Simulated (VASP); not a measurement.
# OsO (F-43m) in VASP: single point with PBE

Aim: the single point of OsO with PBE.

All numbers are computed with VASP 6.6.1; they aren't measurements. Logs are shortened: lines on timing, memory, paths and dates and some standing lists are left out, and cuts for length are marked.

## (1) The cell of the first run

The structure is cubic, space group F-43m (No. 216). Conventional cell: a = 4.639 Å, b = 4.639 Å, c = 4.639 Å, α = 90.00°, β = 90.00°, γ = 90.00°. Os (site symmetry -43m) has 4 O at 2.01 Å within 2.7 Å. O (site symmetry -43m) has 4 Os at 2.01 Å within 2.7 Å.

## (2) Single point, PBE

INCAR

```
ALGO = Normal ; EDIFF = 1E-6
ENCUT = 700 ; GGA = PE
GGA_COMPAT = False ; ISIF = 2
ISMEAR = 0 ; LASPH = True
LCHARG = False ; LREAL = False
LWAVE = False ; NBANDS = 18
NELM = 120 ; PREC = Accurate
SIGMA = 0.1
```

KPOINTS

```
k-points
0
Gamma
  20 20 20
```

POSCAR

```
OsO
1.0
    0.0000000000      2.3193374499      2.3193374499
    2.3193374499      0.0000000000      2.3193374499
    2.3193374499      2.3193374499      0.0000000000
Os O
1 1
Direct
    0.0000000000      0.0000000000      0.0000000000
    0.2500000000      0.2500000000      0.2500000000
```

Potentials or basis: VASP PAW PBE potentials, release 64 (Os_sv_GW, O).

On the command line:

```sh
$ cat potpaw_PBE.64/Os_sv_GW/POTCAR potpaw_PBE.64/O/POTCAR > POTCAR
$ mpirun -np 1 vasp_std > vasp.out
```

OUTCAR:

```text
EDIFF = 1E-6
   ENCUT = 700
   GGA = PE
   ISIF = 2
   ISMEAR = 0
   LASPH = True
   LREAL = False
   NELM = 120
   PREC = Accurate

 ion  position               nearest neighbor table
   1  0.000  0.000  0.000-   2 2.01   2 2.01   2 2.01   2 2.01
   2  0.250  0.250  0.250-   1 2.01   1 2.01   1 2.01   1 2.01

  LATTYP: Found a face centered cubic cell.
 ALAT       =     4.6386748998

  Lattice vectors:

 A1 = (   0.0000000000,   2.3193374499,   2.3193374499)
 A2 = (   2.3193374499,   0.0000000000,   2.3193374499)
 A3 = (   2.3193374499,   2.3193374499,   0.0000000000)

Analysis of symmetry for initial positions (statically):
=====================================================================
 Subroutine PRICEL returns:
 Original cell was already a primitive cell.

 Routine SETGRP: Setting up the symmetry group for a
 face centered cubic supercell.

 Subroutine GETGRP returns: Found 24 space group operations
 (whereof 24 operations were pure point group operations)
 out of a pool of 48 trial point group operations.

The static configuration has the point symmetry T_d .

Analysis of symmetry for dynamics (positions and initial velocities):
=====================================================================
 Subroutine PRICEL returns:
 Original cell was already a primitive cell.

 Routine SETGRP: Setting up the symmetry group for a
 face centered cubic supercell.

 Subroutine GETGRP returns: Found 24 space group operations
 (whereof 24 operations were pure point group operations)
 out of a pool of 48 trial point group operations.

The dynamic configuration has the point symmetry T_d .

 Subroutine INISYM returns: Found 24 space group operations
 (whereof 24 operations are pure point group operations),
 and found     1 'primitive' translations

----------------------------------------------------------------------------------------

                                     Primitive cell

  volume of cell :      24.9529

  direct lattice vectors                    reciprocal lattice vectors
     0.000000000  2.319337450  2.319337450    -0.215578807  0.215578807  0.215578807
     2.319337450  0.000000000  2.319337450     0.215578807 -0.215578807  0.215578807
     2.319337450  2.319337450  0.000000000     0.215578807  0.215578807 -0.215578807

  length of vectors
     3.280038477  3.280038477  3.280038477     0.373393446  0.373393446  0.373393446

  position of ions in fractional coordinates (direct lattice)
     0.000000000  0.000000000  0.000000000
     0.250000000  0.250000000  0.250000000

  ion indices of the primitive-cell ions
   primitive index   ion index
                 1           1
                 2           2

----------------------------------------------------------------------------------------

 KPOINTS: k-points

Automatic generation of k-mesh.
 Grid dimensions read from file:
 generate k-points for:   20   20   20

 Generating k-lattice:

  Cartesian coordinates                     Fractional coordinates (reciprocal lattice)
    -0.010778940  0.010778940  0.010778940     0.050000000  0.000000000  0.000000000
     0.010778940 -0.010778940  0.010778940     0.000000000  0.050000000  0.000000000
     0.010778940  0.010778940 -0.010778940     0.000000000  0.000000000  0.050000000

  Length of vectors
     0.018669672  0.018669672  0.018669672

  Shift w.r.t. Gamma in fractional coordinates (k-lattice)
     0.000000000  0.000000000  0.000000000

 Subroutine IBZKPT returns following result:
 ===========================================

 Found    256 irreducible k-points:

 Following reciprocal coordinates:
            Coordinates               Weight
  0.000000  0.000000  0.000000      1.000000
  0.050000  0.000000  0.000000      8.000000
  0.100000  0.000000  0.000000      8.000000
  0.150000  0.000000  0.000000      8.000000
  0.200000  0.000000  0.000000      8.000000
  0.250000  0.000000  0.000000      8.000000
[... 16 lines left out ...]
 -0.400000  0.050000  0.000000     24.000000
 -0.350000  0.050000  0.000000     24.000000
 [... further k-points ...]
   k-points           NKPTS =    256   k-points in BZ     NKDIM =    256   number of bands    NBANDS=     18
   number of dos      NEDOS =    301   number of ions     NIONS =      2
   total plane-waves  NPLWV =  21952
   dimension x,y,z NGX =    28 NGY =   28 NGZ =   28
   dimension x,y,z NGXF=    56 NGYF=   56 NGZF=   56
   ions per type =               1   1
   NGX,Y,Z   is equivalent  to a cutoff of  14.19, 14.19, 14.19 a.u.
   NGXF,Y,Z  is equivalent  to a cutoff of  28.38, 28.38, 28.38 a.u.
 SYSTEM =  unknown system
   PREC   = accura    normal or accurate (medium, high low for compatibility)
   ISTART =      0    job   : 0-new  1-cont  2-samecut
   ICHARG =      2    charge: 1-file 2-atom 10-const
   ISPIN  =      1    spin polarized calculation?
   LNONCOLLINEAR =      F non collinear calculations
   LSORBIT =      F    spin-orbit coupling
   LASPH  =      T    aspherical Exc in radial PAW
   ENCUT  =  700.0 eV  51.45 Ry    7.17 a.u.   7.08  7.08  7.08*2*pi/ulx,y,z
   NELM   =    120;   NELMIN=  2; NELMDL= -5     # of ELM steps
   EDIFF  = 0.1E-05   stopping-criterion for ELM
   LREAL  =      F    real-space projection
   EDIFFG = 0.1E-04   stopping-criterion for IOM
   NSW    =      0    number of steps for IOM
   IBRION =     -1    ionic relax: 0-MD 1-quasi-New 2-CG
   NFREE  =      0    steps in history (QN), initial steepest desc. (CG)
   ISIF   =      2    stress and relaxation
   ISYM   =      2    0-nonsym 1-usesym 2-fastsym
   POTIM  = 0.5000    time-step for ionic-motion
   TEBEG  =    0.0;   TEEND  =   0.0 temperature during run
   PSTRESS=    0.0 pullay stress
   NELECT =      22.0000    total number of electrons
   NUPDOWN=      -1.0000    fix difference up-down
   EMIN   =  10.00;   EMAX   =-10.00  energy-range for DOS
   EFERMI =   0.00;   METHOD = LEGACY
   ISMEAR =     0;   SIGMA  =   0.10  broadening in eV -4-tet -1-fermi 0-gaus
   EFERMI_NEDOS =   21; number of points for ismear=-14 and -15
   IALGO  =     38    algorithm
   IMIX   =      4    mixing-type and parameters
     AMIX     =   0.40;   BMIX     =  1.00
     AMIX_MAG =   1.60;   BMIX_MAG =  1.00
  volume/ion in A,a.u.               =      12.48        84.20
  Fermi-wavevector in a.u.,A,eV,Ry     =   1.569791  2.966475 33.528065  2.464243
  Thomas-Fermi vector in A             =   2.671621
   LORBIT       =      0    0 simple, 1 ext, 2 COOP (PROOUT), +10 PAW based schemes
   GGA     = PE    functional components
   LHFCALC =     F    Hartree Fock is set to
   AEXX    =    0.0000 exact exchange contribution
   IVDW    =     0    specifies the selected vdW correction
   LEPSILON=     F    determine dielectric tensor
   LRPA    =     F    only Hartree local field effects (RPA)
 non-spin polarized calculation
 Gauss-broadening in eV      SIGMA  =   0.10
  energy-cutoff  :      700.00
  volume of cell :       24.95
 maximum number of plane-waves:      1067
   NGX = 15   NGY = 15   NGZ = 15

 number of electron      22.0000003 magnetization

 Free energy of the ion-electron system (eV)
  ---------------------------------------------------
  ext. energy  EPLUGINS =         0.00000000
  ---------------------------------------------------
  free energy    TOTEN  =       -16.29786340 eV

  energy without entropy =      -16.29638427  energy(sigma->0) =      -16.29712383

 E-fermi :   9.7737     XC(G=0): -12.6279

 val. band max:        9.7411186573   @ k =   0.3000   0.2500   0.0500
 cond. band min:       9.8048358315   @ k =   0.5000   0.5000   0.0000
 fundamental gap:      0.0637171742
 Fermi energy:         9.7736899421

 k-point     1 :       0.0000    0.0000    0.0000
  band No.  band energies     occupation
      1     -77.5562      2.00000
      2     -36.8859      2.00000
      3     -36.8859      2.00000
      4     -36.8859      2.00000
      5     -12.8519      2.00000
      6       0.5892      2.00000
[... 10 lines left out ...]
     17      23.0064      0.00000
     18      26.0647      0.00000

 k-point     2 :       0.0500    0.0000    0.0000
  band No.  band energies     occupation
      1     -77.5560      2.00000
      2     -36.8904      2.00000
      3     -36.8865      2.00000
      4     -36.8865      2.00000
      5     -12.8355      2.00000
      6       0.5580      2.00000
[... 10 lines left out ...]
     17      23.0523      0.00000
     18      26.3079      0.00000

 k-point     3 :       0.1000    0.0000    0.0000
  band No.  band energies     occupation
      1     -77.5554      2.00000
      2     -36.9035      2.00000
      3     -36.8884      2.00000
      4     -36.8884      2.00000
      5     -12.7883      2.00000
      6       0.4796      2.00000
[... 10 lines left out ...]
     17      23.1863      0.00000
     18      26.6951      0.00000

 k-point     4 :       0.1500    0.0000    0.0000
  band No.  band energies     occupation
      1     -77.5547      2.00000
      2     -36.9237      2.00000
      3     -36.8913      2.00000
      4     -36.8913      2.00000
      5     -12.7158      2.00000
      6       0.3913      2.00000
[... 375 lines left out ...]
      4     -36.9120      2.00000
      5     -12.2386      2.00000
      6       0.7814      2.00000
[... 10 lines left out ...]
     17      24.4398      0.00000
     18      25.2170      0.00000

 k-point    23 :      -0.4000    0.0500    0.0000
  band No.  band energies     occupation
      1     -77.5498      2.00000
      2     -37.0539      2.00000
      3     -36.9143      2.00000
      4     -36.9099      2.00000
      5     -12.2691      2.00000
      6       0.6843      2.00000
[... 10 lines left out ...]
     17      24.5648      0.00000
     18      25.4234      0.00000

 k-point    24 :      -0.3500    0.0500    0.0000
  band No.  band energies     occupation
      1     -77.5505      2.00000
      2     -37.0367      2.00000
      3     -36.9122      2.00000
      4     -36.9067      2.00000
      5     -12.3238      2.00000
      6       0.5456      2.00000
[... 10 lines left out ...]
     17      24.6689      0.00000
     18      25.8139      0.00000

 [... further k-points ...]

------------------------ aborting loop because EDIFF is reached ----------------------------------------

  FORCE on cell =-STRESS in cart. coord.  units (eV):
  Direction    XX          YY          ZZ          XY          YZ          ZX
  --------------------------------------------------------------------------------------
  -------------------------------------------------------------------------------------
  Total        0.0685158      0.0685158      0.0685158     -0.0000000     -0.0000000     -0.0000000
  in kB        4.3992600      4.3992600      4.3992600     -0.0000000     -0.0000000     -0.0000000
  external PRESSURE =       4.3992600 kB  Pullay stress =       0.0000000 kB

 VOLUME and BASIS-vectors are now :
 -----------------------------------------------------------------------------
  energy-cutoff  :      700.00
  volume of cell :       24.95
      direct lattice vectors                 reciprocal lattice vectors
     0.000000000  2.319337450  2.319337450    -0.215578807  0.215578807  0.215578807
     2.319337450  0.000000000  2.319337450     0.215578807 -0.215578807  0.215578807
     2.319337450  2.319337450  0.000000000     0.215578807  0.215578807 -0.215578807

 POSITION                                       TOTAL-FORCE (eV/Angst)
 -----------------------------------------------------------------------------------
      0.00000      0.00000      0.00000        -0.000000     -0.000000      0.000000
      1.15967      1.15967      1.15967         0.000000      0.000000     -0.000000
 -----------------------------------------------------------------------------------
    total drift:                                0.000000      0.000000      0.000000

  FREE ENERGIE OF THE ION-ELECTRON SYSTEM (eV)
  ---------------------------------------------------
  free  energy   TOTEN  =       -16.2978633964 eV

  energy  without entropy=      -16.2963842666  energy(sigma->0) =      -16.29712383
```

Run time: 3.1 min. Hardware: 1 thread of AMD EPYC 7R43 (Zen 3), shared host; peak memory 0.28 GiB.

What came out:

```yaml
Free_energy: -16.2979 eV
Pressure: 0.4 GPa
Band_gap_on_the_k_mesh: zero (bands 11 and 12 overlap by 0.13 eV)
```

Levels at points of the mesh, in eV from the Fermi level:
```
           k point  band 7  band 8  band 9  band 10  band 11  band 12  band 13  band 14  band 15  band 16
(0.00, 0.00, 0.00)   -9.18   -9.18   -3.00    -2.10    -2.10     2.19     2.19     2.19    13.23    13.23
(0.50, 0.00, 0.00)   -8.61   -8.61   -2.13    -1.66    -1.66     0.90     0.90     3.08     5.99    14.64
(0.50, 0.50, 0.00)   -7.52   -7.52   -3.76    -1.67    -0.94     0.03     0.03     6.81     7.59    12.29
```

Caveat: spin-orbit coupling is left out, which moves the levels of the heavy elements.

The gap in the log of VASP goes by the Fermi energy; the results here count the filled bands.